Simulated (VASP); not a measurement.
# AlNi (C2/m) in VASP: notebook

AlNi is run at these levels: PBE; tasks: single point.

Program: VASP 6.6.1. These are calculated values, not measurements. Logs are shortened: lines on timing, memory, paths and dates and some standing lists are left out, and cuts for length are marked.

## (1) The cell of the first run

It takes space group C2/m (No. 12, monoclinic). Conventional cell: a = 4.632 Å, b = 2.808 Å, c = 4.138 Å, α = 90.00°, β = 109.27°, γ = 90.00°. Within 3.3 Å of Ni (site symmetry 2/m) lie 6 Al at 2.50 to 2.55 Å and 6 Ni at 2.71 to 2.81 Å. Al (site symmetry 2/m) has 6 Ni at 2.50 to 2.55 Å and 6 Al at 2.71 to 2.81 Å within 3.3 Å.

## (2) Single point, PBE, collinear spin, ferromagnetic start

INCAR

```
PREC = Accurate ; ENCUT = 520
EDIFF = 1E-6 ; ISMEAR = -1
SIGMA = 0.05 ; LREAL = False
LASPH = True ; NELM = 150
ALGO = Normal ; ISIF = 2
LWAVE = False ; LCHARG = False
ISPIN = 2 ; MAGMOM = 1 0
LORBIT = 11 ; LMAXMIX = 4
GGA = PE ; NBANDS = 18
```

KPOINTS

```
Automatic mesh
0
Gamma
  11 11 7
```

POSCAR

```
AlNi
1.0
    2.3159177421     -1.4039165606      0.0000000000
    2.3159177421      1.4039165606      0.0000000000
   -1.3654343810      0.0000000000      3.9065396629
Ni Al
1 1
Direct
    0.5000000000      0.5000000000      0.5000000000
    0.0000000000      0.0000000000      0.0000000000
```

Potentials or basis: VASP PAW PBE potentials, release 64 (Ni, Al).

The run is started by

```
$ cat potpaw_PBE.64/Ni/POTCAR potpaw_PBE.64/Al/POTCAR > POTCAR
$ mpirun -np 1 vasp_std > vasp.out
```

OUTCAR:

```text
PREC = Accurate
   ENCUT = 520
   EDIFF = 1E-6
   ISMEAR = -1
   LREAL = False
   LASPH = True
   NELM = 150
   ISIF = 2
   ISPIN = 2
   LORBIT = 11
   GGA = PE

 ion  position               nearest neighbor table
   1  0.500  0.500  0.500-   2 2.50   2 2.50   2 2.50   2 2.50   2 2.55   2 2.55
   2  0.000  0.000  0.000-   1 2.50   1 2.50   1 2.50   1 2.50   1 2.55   1 2.55

  LATTYP: Found a base centered monoclinic cell.
 ALAT       =     4.6318354842
 B/A-ratio  =     0.6062031199
 C/A-ratio  =     0.8934454424
 COS(beta)  =    -0.3299511685

  Lattice vectors:

 A1 = (   2.3159177421,  -1.4039165606,   0.0000000000)
 A2 = (   2.3159177421,   1.4039165606,   0.0000000000)
 A3 = (  -1.3654343810,   0.0000000000,   3.9065396629)

Analysis of symmetry for initial positions (statically):
=====================================================================
 Subroutine PRICEL returns:
 Original cell was already a primitive cell.

 Routine SETGRP: Setting up the symmetry group for a
 base centered monoclinic supercell.

 Subroutine GETGRP returns: Found  4 space group operations
 (whereof  4 operations were pure point group operations)
 out of a pool of  4 trial point group operations.

The static configuration has the point symmetry C_2h.

Analysis of symmetry for dynamics (positions and initial velocities):
=====================================================================
 Subroutine PRICEL returns:
 Original cell was already a primitive cell.

 Routine SETGRP: Setting up the symmetry group for a
 base centered monoclinic supercell.

 Subroutine GETGRP returns: Found  4 space group operations
 (whereof  4 operations were pure point group operations)
 out of a pool of  4 trial point group operations.

The dynamic configuration has the point symmetry C_2h.

Analysis of structural, dynamic, and magnetic symmetry:
=====================================================================
 Subroutine PRICEL returns:
 Original cell was already a primitive cell.

 Routine SETGRP: Setting up the symmetry group for a
 base centered monoclinic supercell.

 Subroutine GETGRP returns: Found  4 space group operations
 (whereof  4 operations were pure point group operations)
 out of a pool of  4 trial point group operations.

The overall configuration has the point symmetry C_2h.

 Subroutine INISYM returns: Found  4 space group operations
[... 114 lines left out ...]
   IALGO  =     38    algorithm
   IMIX   =      4    mixing-type and parameters
     AMIX     =   0.40;   BMIX     =  1.00
     AMIX_MAG =   1.60;   BMIX_MAG =  1.00
  volume/ion in A,a.u.               =      12.70        85.71
  Fermi-wavevector in a.u.,A,eV,Ry     =   1.309464  2.474529 23.329873  1.714697
  Thomas-Fermi vector in A             =   2.440061
   LORBIT       =     11    0 simple, 1 ext, 2 COOP (PROOUT), +10 PAW based schemes
   GGA     = PE    functional components
   LHFCALC =     F    Hartree Fock is set to
   AEXX    =    0.0000 exact exchange contribution
   IVDW    =     0    specifies the selected vdW correction
   LEPSILON=     F    determine dielectric tensor
   LRPA    =     F    only Hartree local field effects (RPA)
 spin polarized calculation
  energy-cutoff  :      520.00
  volume of cell :       25.40
 maximum number of plane-waves:       702
   NGX = 11   NGY = 11   NGZ = 15

 number of electron      12.9999994 magnetization      -0.0025264

 number of electron      12.9999994 magnetization       0.0008420

 Free energy of the ion-electron system (eV)
  ---------------------------------------------------
  ext. energy  EPLUGINS =         0.00000000
  ---------------------------------------------------
  free energy    TOTEN  =       -10.04348994 eV

  energy without entropy =      -10.03590456  energy(sigma->0) =      -10.03969725

 E-fermi :   9.0929     XC(G=0): -11.7567

 val. band max:        9.0890279348   @ k =   0.4545   0.0909   0.1429
 cond. band min:       9.0955445968   @ k =  -0.4545   0.1818   0.1429
 fundamental gap:      0.0065166620
 Fermi energy:         9.0929408452

 spin component 1

 k-point     1 :       0.0000    0.0000    0.0000
  band No.  band energies     occupation
      1      -1.6284      1.00000
      2       5.5836      1.00000
      3       7.3059      1.00000
      4       7.4332      1.00000
      5       7.5932      1.00000
      6       7.7521      1.00000
[... 493 lines left out ...]
     17      32.8489      0.00000
     18      33.6630      0.00000

 [... further k-points ...]

 spin component 2

 k-point     1 :       0.0000    0.0000    0.0000
  band No.  band energies     occupation
      1      -1.6285      1.00000
      2       5.5841      1.00000
      3       7.3069      1.00000
      4       7.4330      1.00000
      5       7.5943      1.00000
      6       7.7529      1.00000
[... 493 lines left out ...]
     17      32.8490      0.00000
     18      33.6630      0.00000

 [... further k-points ...]

------------------------ aborting loop because EDIFF is reached ----------------------------------------

  FORCE on cell =-STRESS in cart. coord.  units (eV):
  Direction    XX          YY          ZZ          XY          YZ          ZX
  --------------------------------------------------------------------------------------
  -------------------------------------------------------------------------------------
  Total        0.0503223     -0.2376816     -0.1331687      0.0000000      0.0000000     -0.1120391
  in kB        3.1738346    -14.9906182     -8.3989728      0.0000000      0.0000000     -7.0663254
  external PRESSURE =      -6.7385854 kB  Pullay stress =       0.0000000 kB

 VOLUME and BASIS-vectors are now :
 -----------------------------------------------------------------------------
  energy-cutoff  :      520.00
  volume of cell :       25.40
      direct lattice vectors                 reciprocal lattice vectors
     2.315917742 -1.403916561  0.000000000     0.215897133 -0.356146522  0.075461506
     2.315917742  1.403916561  0.000000000     0.215897133  0.356146522  0.075461506
    -1.365434381  0.000000000  3.906539663     0.000000000  0.000000000  0.255981018

 POSITION                                       TOTAL-FORCE (eV/Angst)
 -----------------------------------------------------------------------------------
      1.63320      0.00000      1.95327        -0.000000     -0.000000      0.000000
      0.00000      0.00000      0.00000         0.000000      0.000000      0.000000
 -----------------------------------------------------------------------------------
    total drift:                                0.000000      0.000000      0.000000

  FREE ENERGIE OF THE ION-ELECTRON SYSTEM (eV)
  ---------------------------------------------------
  free  energy   TOTEN  =       -10.0434899355 eV

  energy  without entropy=      -10.0359045586  energy(sigma->0) =      -10.03969725

 total charge

# of ion       s       p       d       tot
------------------------------------------
    1        0.447   0.465   8.412   9.324
    2        0.412   0.402   0.000   0.815
--------------------------------------------------
tot          0.860   0.867   8.412  10.138

 magnetization (x)

# of ion       s       p       d       tot
------------------------------------------
    1       -0.000  -0.000   0.000   0.000
    2       -0.000  -0.000   0.000  -0.000
--------------------------------------------------
tot         -0.000  -0.000   0.000   0.000
```

stdout:

```text
POSCAR found type information on POSCAR NiAl
 POSCAR found :  2 types and       2 ions
 scaLAPACK will be used
 LDA part: xc-table for (Slater+PW92), standard interpolation
 POSCAR, INCAR and KPOINTS ok, starting setup
 FFT: planning ... GRIDC
 FFT: planning ... GRID_SOFT
 FFT: planning ... GRID
 WAVECAR not read
 entering main loop
```

Wall time 71 s (1 thread of Intel Xeon 6975P-C (Granite Rapids), shared host); peak memory 0.27 GiB.

What came out:

| Quantity | Value |
| --- | --- |
| Free energy | -10.0435 eV |
| Pressure | -0.7 GPa |
| Net moment | 0.00 μB per cell |
| Valence electrons inside the program's atomic spheres | Ni 9.32; Al 0.81 |

Caveat: the moments typed at the start vanished in this run.

## (3) Single point, PBE, collinear spin, ferromagnetic start

This run uses another cell than the first one, of 12.95 Å³/atom.

INCAR

```
SYSTEM = AlNi
ALGO = Normal ; EDIFF = 1E-6
ENCUT = 520 ; GGA = PE
ISIF = 2 ; ISMEAR = -1
ISPIN = 2 ; LASPH = .True.
LCHARG = .False. ; LMAXMIX = 4
LORBIT = 11 ; LREAL = .False.
LWAVE = .False. ; MAGMOM = 1 0
NBANDS = 18 ; NELM = 150
PREC = Accurate ; SIGMA = 0.05
```

KPOINTS

```
k-points
0
Gamma
  11 11 7
  0 0 0
```

POSCAR

```
AlNi
1.0
    2.3309565903     -1.4130331573      0.0000000000
    2.3309565903      1.4130331573      0.0000000000
   -1.3743010865      0.0000000000      3.9319075144
Ni Al
1 1
Direct
    0.5000000000      0.5000000000      0.5000000000
    0.0000000000      0.0000000000      0.0000000000
```

Potentials or basis: VASP PAW PBE potentials, release 64 (Ni, Al).

The run is started by

```
$ cat potpaw_PBE.64/Ni/POTCAR potpaw_PBE.64/Al/POTCAR > POTCAR
$ mpirun -np 1 vasp_std > vasp.out
```

Wall time 68 s (1 thread of Intel Xeon 6975P-C (Granite Rapids), shared host); peak memory 0.27 GiB.

The run converged. Its results:

```yaml
Free_energy: -10.0366 eV
Pressure: -3.3 GPa
Net_moment: 0.00 μB per cell
Valence_electrons_inside_the_program's_atomic_spheres: Ni 9.29; Al 0.81
```

Stress tensor (GPa, compression positive):
```
-2.12  0.00 -0.71
 0.00 -3.85  0.00
-0.71  0.00 -3.78
```

Levels at points of the mesh, in eV from the Fermi level:
Spin up:
| k point | band 3 | band 4 | band 5 | band 6 | band 7 | band 8 | band 9 | band 10 | band 11 | band 12 |
| --- | --- | --- | --- | --- | --- | --- | --- | --- | --- | --- |
| (0.00, 0.00, 0.00) | -1.74 | -1.63 | -1.46 | -1.31 | -1.19 | 2.60 | 13.37 | 13.42 | 14.38 | 14.87 |
Spin down:
| k point | band 4 | band 5 | band 6 | band 7 | band 8 | band 9 | band 10 | band 11 |
| --- | --- | --- | --- | --- | --- | --- | --- | --- |
| (0.00, 0.00, 0.00) | -1.63 | -1.46 | -1.31 | -1.19 | 2.60 | 13.37 | 13.42 | 14.38 |

Caveat: the cell stands under tension; the moments typed at the start vanished in this run.
